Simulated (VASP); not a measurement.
# PbS (Cmcm) in VASP: a series of runs

PbS is run at these levels: BLYP, LDA, r2SCAN; tasks: single point.

All numbers are computed with VASP 6.6.1; they aren't measurements. Logs are shortened: lines on timing, memory, paths and dates and some standing lists are left out, and cuts for length are marked.

## 1. The cell of the first run

It takes space group Cmcm (No. 63, orthorhombic). Conventional cell: a = 4.160 Å, b = 11.983 Å, c = 4.279 Å, α = 90.00°, β = 90.00°, γ = 90.00°. Pb (site symmetry m2m) has 5 S at 2.69 to 2.99 Å within 3.5 Å. S (site symmetry m2m) has 5 Pb at 2.69 to 2.99 Å within 3.5 Å.

## 2. Single point, BLYP

INCAR reads:

```
SYSTEM = PbS
PREC = Accurate
ENCUT = 520
EDIFF = 1E-6
ISMEAR = 1
SIGMA = 0.1
LREAL = .False.
LASPH = .True.
NELM = 60
ALGO = Normal
ISIF = 2
LWAVE = .False.
LCHARG = .False.
GGA = B5
ALDAX = 1.0
AGGAX = 1.0
AGGAC = 1.0
ALDAC = 0.0
NBANDS = 28
```

KPOINTS reads:

```
regular mesh
0
Gamma
  6 6 4
  0 0 0
```

POSCAR reads:

```
PbS
1.0
    2.0799500000     -5.9913000000      0.0000000000
    2.0799500000      5.9913000000      0.0000000000
    0.0000000000      0.0000000000      4.2793200000
Pb S
2 2
Direct
    0.8694400000      0.1305600000      0.7500000000
    0.1305600000      0.8694400000      0.2500000000
    0.6452000000      0.3548000000      0.7500000000
    0.3548000000      0.6452000000      0.2500000000
```

Potentials or basis: VASP PAW PBE potentials, release 64 (Pb_d, S).

The run is started by

```sh
> cat potpaw_PBE.64/Pb_d/POTCAR potpaw_PBE.64/S/POTCAR > POTCAR
> mpirun -np 1 vasp_std > vasp.out
```

OUTCAR:

```text
SYSTEM = PbS
   PREC = Accurate
   ENCUT = 520
   EDIFF = 1E-6
   ISMEAR = 1
   LREAL = .False.
   LASPH = .True.
   NELM = 60
   ISIF = 2
   GGA = B5

 ion  position               nearest neighbor table
   1  0.869  0.131  0.750-   3 2.69   4 2.99   4 2.99   4 2.99   4 2.99   2 3.79   2 3.79   2 4.13
                             2 4.13   2 4.13   2 4.13
   2  0.131  0.869  0.250-   4 2.69   3 2.99   3 2.99   3 2.99   3 2.99   1 3.79   1 3.79   1 4.13
                             1 4.13   1 4.13   1 4.13
   3  0.645  0.355  0.750-   1 2.69   2 2.99   2 2.99   2 2.99   2 2.99
   4  0.355  0.645  0.250-   2 2.69   1 2.99   1 2.99   1 2.99   1 2.99

  LATTYP: Found a base centered orthorhombic cell.
 ALAT       =     4.1599000000
 B/A-ratio  =     2.8805019351
 C/A-ratio  =     1.0287074209

  Lattice vectors:

 A1 = (   2.0799500000,  -5.9913000000,   0.0000000000)
 A2 = (   2.0799500000,   5.9913000000,   0.0000000000)
 A3 = (   0.0000000000,   0.0000000000,   4.2793200000)

Analysis of symmetry for initial positions (statically):
=====================================================================
 Subroutine PRICEL returns:
 Original cell was already a primitive cell.

 Routine SETGRP: Setting up the symmetry group for a
 base centered orthorhombic supercell.

 Subroutine GETGRP returns: Found  8 space group operations
 (whereof  4 operations were pure point group operations)
 out of a pool of  8 trial point group operations.

The static configuration has the point symmetry C_2h.
 The point group associated with its full space group is D_2h.

Analysis of symmetry for dynamics (positions and initial velocities):
=====================================================================
 Subroutine PRICEL returns:
 Original cell was already a primitive cell.

 Routine SETGRP: Setting up the symmetry group for a
 base centered orthorhombic supercell.

 Subroutine GETGRP returns: Found  8 space group operations
 (whereof  4 operations were pure point group operations)
 out of a pool of  8 trial point group operations.

The dynamic configuration has the point symmetry C_2h.
 The point group associated with its full space group is D_2h.

 Subroutine INISYM returns: Found  8 space group operations
 (whereof  4 operations are pure point group operations),
 and found     1 'primitive' translations

----------------------------------------------------------------------------------------

                                     Primitive cell

  volume of cell :     106.6544

  direct lattice vectors                    reciprocal lattice vectors
     2.079950000 -5.991300000  0.000000000     0.240390394 -0.083454342  0.000000000
     2.079950000  5.991300000  0.000000000     0.240390394  0.083454342  0.000000000
     0.000000000  0.000000000  4.279320000     0.000000000  0.000000000  0.233681987

  length of vectors
     6.342071246  6.342071246  4.279320000     0.254464474  0.254464474  0.233681987

  position of ions in fractional coordinates (direct lattice)
     0.869440000  0.130560000  0.750000000
     0.130560000  0.869440000  0.250000000
     0.645200000  0.354800000  0.750000000
     0.354800000  0.645200000  0.250000000

  ion indices of the primitive-cell ions
   primitive index   ion index
                 1           1
                 2           2
                 3           3
                 4           4

----------------------------------------------------------------------------------------

 KPOINTS: regular mesh

Automatic generation of k-mesh.
 Grid dimensions read from file:
 generate k-points for:    6    6    4

 Generating k-lattice:

  Cartesian coordinates                     Fractional coordinates (reciprocal lattice)
     0.040065066 -0.013909057  0.000000000     0.166666667 -0.000000000  0.000000000
     0.040065066  0.013909057  0.000000000    -0.000000000  0.166666667  0.000000000
     0.000000000  0.000000000  0.058420497     0.000000000  0.000000000  0.250000000

  Length of vectors
     0.042410746  0.042410746  0.058420497

  Shift w.r.t. Gamma in fractional coordinates (k-lattice)
     0.000000000  0.000000000  0.000000000

 Subroutine IBZKPT returns following result:
 ===========================================

 Found     39 irreducible k-points:

 Following reciprocal coordinates:
            Coordinates               Weight
  0.000000  0.000000  0.000000      1.000000
  0.166667 -0.000000  0.000000      4.000000
  0.333333 -0.000000  0.000000      4.000000
  0.500000  0.000000  0.000000      2.000000
  0.166667  0.166667  0.000000      2.000000
  0.333333  0.166667  0.000000      4.000000
[... 16 lines left out ...]
  0.333333  0.333333  0.250000      4.000000
  0.500000  0.333333  0.250000      8.000000
 [... further k-points ...]
   k-points           NKPTS =     39   k-points in BZ     NKDIM =     39   number of bands    NBANDS=     28
   number of dos      NEDOS =    301   number of ions     NIONS =      4
   total plane-waves  NPLWV =  73728
   dimension x,y,z NGX =    48 NGY =   48 NGZ =   32
   dimension x,y,z NGXF=    96 NGYF=   96 NGZF=   64
   ions per type =               2   2
   NGX,Y,Z   is equivalent  to a cutoff of  12.58, 12.58, 12.43 a.u.
   NGXF,Y,Z  is equivalent  to a cutoff of  25.16, 25.16, 24.86 a.u.
 SYSTEM =  PbS
   PREC   = accura    normal or accurate (medium, high low for compatibility)
   ISTART =      0    job   : 0-new  1-cont  2-samecut
   ICHARG =      2    charge: 1-file 2-atom 10-const
   ISPIN  =      1    spin polarized calculation?
   LNONCOLLINEAR =      F non collinear calculations
   LSORBIT =      F    spin-orbit coupling
   LASPH  =      T    aspherical Exc in radial PAW
   ENCUT  =  520.0 eV  38.22 Ry    6.18 a.u.  11.79 11.79  7.96*2*pi/ulx,y,z
   NELM   =     60;   NELMIN=  2; NELMDL= -5     # of ELM steps
   EDIFF  = 0.1E-05   stopping-criterion for ELM
   LREAL  =      F    real-space projection
   EDIFFG = 0.1E-04   stopping-criterion for IOM
   NSW    =      0    number of steps for IOM
   IBRION =     -1    ionic relax: 0-MD 1-quasi-New 2-CG
   NFREE  =      0    steps in history (QN), initial steepest desc. (CG)
   ISIF   =      2    stress and relaxation
   ISYM   =      2    0-nonsym 1-usesym 2-fastsym
   POTIM  = 0.5000    time-step for ionic-motion
   TEBEG  =    0.0;   TEEND  =   0.0 temperature during run
   PSTRESS=    0.0 pullay stress
   NELECT =      40.0000    total number of electrons
   NUPDOWN=      -1.0000    fix difference up-down
   EMIN   =  10.00;   EMAX   =-10.00  energy-range for DOS
   EFERMI =   0.00;   METHOD = LEGACY
   ISMEAR =     1;   SIGMA  =   0.10  broadening in eV -4-tet -1-fermi 0-gaus
   EFERMI_NEDOS =   21; number of points for ismear=-14 and -15
   IALGO  =     38    algorithm
   IMIX   =      4    mixing-type and parameters
     AMIX     =   0.40;   BMIX     =  1.00
     AMIX_MAG =   1.60;   BMIX_MAG =  1.00
  volume/ion in A,a.u.               =      26.66       179.93
  Fermi-wavevector in a.u.,A,eV,Ry     =   1.180598  2.231006 18.963948  1.393811
  Thomas-Fermi vector in A             =   2.316887
   LORBIT       =      0    0 simple, 1 ext, 2 COOP (PROOUT), +10 PAW based schemes
   GGA     = B5    functional components
   LHFCALC =     F    Hartree Fock is set to
   AEXX    =    0.0000 exact exchange contribution
   IVDW    =     0    specifies the selected vdW correction
   LEPSILON=     F    determine dielectric tensor
   LRPA    =     F    only Hartree local field effects (RPA)
 non-spin polarized calculation
 Methfessel and Paxton  Order N= 1 SIGMA  =   0.10
  energy-cutoff  :      520.00
  volume of cell :      106.65
 maximum number of plane-waves:      2904
   NGX = 23   NGY = 23   NGZ = 15

 number of electron      40.0000007 magnetization

 Free energy of the ion-electron system (eV)
  ---------------------------------------------------
  ext. energy  EPLUGINS =         0.00000000
  ---------------------------------------------------
  free energy    TOTEN  =       -15.19193138 eV

  energy without entropy =      -15.19236071  energy(sigma->0) =      -15.19207449

 E-fermi :   5.2920     XC(G=0):  -9.0258

 val. band max:        5.2364307622   @ k =   0.0000   0.0000   0.5000
 cond. band min:       6.5460993356   @ k =   0.5000   0.5000   0.0000
 fundamental gap:      1.3096685733
 Fermi energy:         5.2919765042

 k-point     1 :       0.0000    0.0000    0.0000
  band No.  band energies     occupation
      1     -11.0502      2.00000
      2     -10.9526      2.00000
      3     -10.9435      2.00000
      4     -10.9417      2.00000
      5     -10.9077      2.00000
      6     -10.9049      2.00000
[... 20 lines left out ...]
     27      11.3708      0.00000
     28      12.5275      0.00000

 k-point     2 :       0.1667   -0.0000    0.0000
  band No.  band energies     occupation
      1     -11.0343      2.00000
      2     -10.9455      2.00000
      3     -10.9399      2.00000
      4     -10.9293      2.00000
      5     -10.9133      2.00000
      6     -10.9105      2.00000
[... 20 lines left out ...]
     27      11.9131      0.00000
     28      13.0887      0.00000

 k-point     3 :       0.3333   -0.0000    0.0000
  band No.  band energies     occupation
      1     -10.9984      2.00000
      2     -10.9405      2.00000
      3     -10.9405      2.00000
      4     -10.9304      2.00000
      5     -10.9123      2.00000
      6     -10.9105      2.00000
[... 20 lines left out ...]
     27      13.4849      0.00000
     28      13.5533      0.00000

 k-point     4 :       0.5000    0.0000    0.0000
  band No.  band energies     occupation
      1     -10.9671      2.00000
      2     -10.9574      2.00000
      3     -10.9425      2.00000
      4     -10.9399      2.00000
      5     -10.9121      2.00000
      6     -10.9083      2.00000
[... 578 lines left out ...]
     27      12.2049      0.00000
     28      13.7725      0.00000

 k-point    23 :       0.3333    0.3333    0.2500
  band No.  band energies     occupation
      1     -11.0112      2.00000
      2     -10.9810      2.00000
      3     -10.9400      2.00000
      4     -10.9186      2.00000
      5     -10.9088      2.00000
      6     -10.9032      2.00000
[... 20 lines left out ...]
     27      12.2845      0.00000
     28      12.8805      0.00000

 k-point    24 :       0.5000    0.3333    0.2500
  band No.  band energies     occupation
      1     -11.0163      2.00000
      2     -10.9511      2.00000
      3     -10.9347      2.00000
      4     -10.9222      2.00000
      5     -10.9118      2.00000
      6     -10.9082      2.00000
[... 20 lines left out ...]
     27      12.7263      0.00000
     28      13.5635      0.00000

 [... further k-points ...]

------------------------ aborting loop because EDIFF is reached ----------------------------------------

  FORCE on cell =-STRESS in cart. coord.  units (eV):
  Direction    XX          YY          ZZ          XY          YZ          ZX
  --------------------------------------------------------------------------------------
  -------------------------------------------------------------------------------------
  Total        3.0251102      3.3251513      2.9924175      0.0000000     -0.0000000      0.0000000
  in kB       45.4436352     49.9508956     44.9525210      0.0000000     -0.0000000      0.0000000
  external PRESSURE =      46.7823506 kB  Pullay stress =       0.0000000 kB

 VOLUME and BASIS-vectors are now :
 -----------------------------------------------------------------------------
  energy-cutoff  :      520.00
  volume of cell :      106.65
      direct lattice vectors                 reciprocal lattice vectors
     2.079950000 -5.991300000  0.000000000     0.240390394 -0.083454342  0.000000000
     2.079950000  5.991300000  0.000000000     0.240390394  0.083454342  0.000000000
     0.000000000  0.000000000  4.279320000     0.000000000  0.000000000  0.233681987

 POSITION                                       TOTAL-FORCE (eV/Angst)
 -----------------------------------------------------------------------------------
      2.07995     -4.42685      3.20949         0.000000     -0.231094     -0.000000
      2.07995      4.42685      1.06983         0.000000      0.231094      0.000000
      2.07995     -1.73987      3.20949         0.000000      0.209088     -0.000000
      2.07995      1.73987      1.06983         0.000000     -0.209088     -0.000000
 -----------------------------------------------------------------------------------
    total drift:                                0.000000     -0.000000      0.000000

  FREE ENERGIE OF THE ION-ELECTRON SYSTEM (eV)
  ---------------------------------------------------
  free  energy   TOTEN  =       -15.1919313790 eV

  energy  without entropy=      -15.1923607110  energy(sigma->0) =      -15.19207449
```

Wall time 84 s (1 thread of Intel Xeon Platinum 8488C (Sapphire Rapids), shared host); peak memory 0.29 GiB.

What came out:

- Free energy: -15.1919 eV
- Pressure: 4.7 GPa
- Largest force: 0.231 eV/Å
- Band gap on the k mesh: 1.31 eV (least direct gap 1.67 eV)

Forces on the atoms (eV/Å):
```
Pb   0.000 -0.231  0.000
Pb   0.000  0.231  0.000
S    0.000  0.209  0.000
S    0.000 -0.209  0.000
```

Levels at points of the mesh, in eV from the valence-band top:
```tsv
k point	band 18	band 19	band 20	band 21	band 22	band 23
(0.00, 0.00, 0.00)	-1.52	-1.35	-0.39	4.79	4.94	5.08
(0.50, 0.00, 0.00)	-1.03	-0.25	-0.23	1.95	2.02	2.33
(0.50, 0.50, 0.00)	-1.73	-1.19	-0.36	1.31	4.53	5.13
(0.00, 0.00, 0.50)	-0.98	0.00	0.00	2.00	2.00	2.89
(0.50, 0.00, 0.50)	-2.94	-1.32	-1.32	3.58	3.58	5.36
(0.50, 0.50, 0.50)	-1.07	-0.33	-0.33	1.84	1.84	3.28
```

Caveat: the cell stands under pressure; the PAW data sets were made with another functional, which shifts forces and pressure a little; spin-orbit coupling is left out, which moves the levels of the heavy elements.

[end of part 1 of 2]
